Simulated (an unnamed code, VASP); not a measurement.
# Cs: VASP beside the unnamed code

POSCAR

```
Cs
1.0
    5.7231852801      0.0000000000      0.0000000000
   -2.8615926401      4.9564238432      0.0000000000
    0.0000000000      0.0000000000      8.7578639746
Cs
2
Direct
    0.3333333333      0.6666666667      0.2500000000
    0.6666666667      0.3333333333      0.7500000000
```

Contents of INCAR.step1:

```
ALGO = Normal
EDIFF = 1E-4
ENCUT = 520
GGA = PE
ISMEAR = 0
LASPH = T
LCHARG = F
LREAL = F
LWAVE = T
NBANDS = 16
NELM = 100
PREC = Accurate
SIGMA = 0.15
```

The input INCAR.step2:

```
ALGO = Normal
EDIFF = 1E-6
ENCUT = 520
ISIF = 2
ISMEAR = 0
ISTART = 1
LASPH = T
LCHARG = T
LELF = T
LMIXTAU = T
LREAL = F
LVHAR = T
LWAVE = F
METAGGA = R2SCAN
NBANDS = 16
NELM = 100
PREC = Accurate
SIGMA = 0.15
```

KPOINTS

```
k-points
0
Gamma
  6 6 2
```

Input for the unnamed code:

```yaml
crystal:
  lattice:
    - [5.7231852801, 0.0, 0.0]
    - [-2.8615926401, 4.9564238432, 0.0]
    - [0.0, 0.0, 8.7578639746]
  atoms:
    - { symbol: Cs, position: [0.3333333333, 0.6666666667, 0.25] }
    - { symbol: Cs, position: [0.6666666667, 0.3333333333, 0.75] }
basis:
  ecutwfc: 500
kpoints:
  mp_grid: { grid: [6, 6, 2] }
hamiltonian:
  xc: r2scan
scf:
  occupations: { method: gaussian, width: 0.15 }
output:
  forces: true
  stress: true
  eigenvalues: true
```

Alike in both runs: task single point; functional r2SCAN; k mesh 6 × 6 × 2; occupations gaussian, width 0.15 eV; no spin polarisation.

|  | VASP | unnamed code |
| --- | --- | --- |
| version | VASP 6.6.1 | unnamed code |
| potentials or method | VASP PAW PBE potentials, release 64 (Cs_sv) | scalar-relativistic, plane waves, PAW |
| plane-wave cutoff (eV) | 520 | 500 |
| valence electrons in the cell | 18 | 18 |

|  | VASP | unnamed code | unnamed code less VASP |
| --- | --- | --- | --- |
| gap on the k mesh at the Fermi level (eV) | none | none | - |
| pressure (GPa) | 0.0 | 0.0 | +0.01 |
| traceless stress, the component that is largest in VASP (GPa) | 0.06 | 0.06 | -0.001 |

VASP's potentials were made for PBE, not for r2SCAN. A gap of «none» marks a metal or a gap that the smearing closes.

Spin-orbit coupling is off throughout.

Cost of the runs:

|  | VASP | unnamed code |
| --- | --- | --- |
| wall time | not given | 17 s |
| run on | 1 core | 1 thread |
| processor | Intel Xeon 6975P-C (Granite Rapids) | Arm Neoverse N1 |
| launch command | `mpirun -np 1 vasp_std > vasp.out` | `dft run input.yaml --threads 1 --pin off --max-ram 1536MiB --backend cpu --events-out ev --progress --plain --runs-dir out` |

Each run was timed once on a host shared with other jobs, which can slow it. A time includes anything else that the run computed. The unnamed code was a development build.
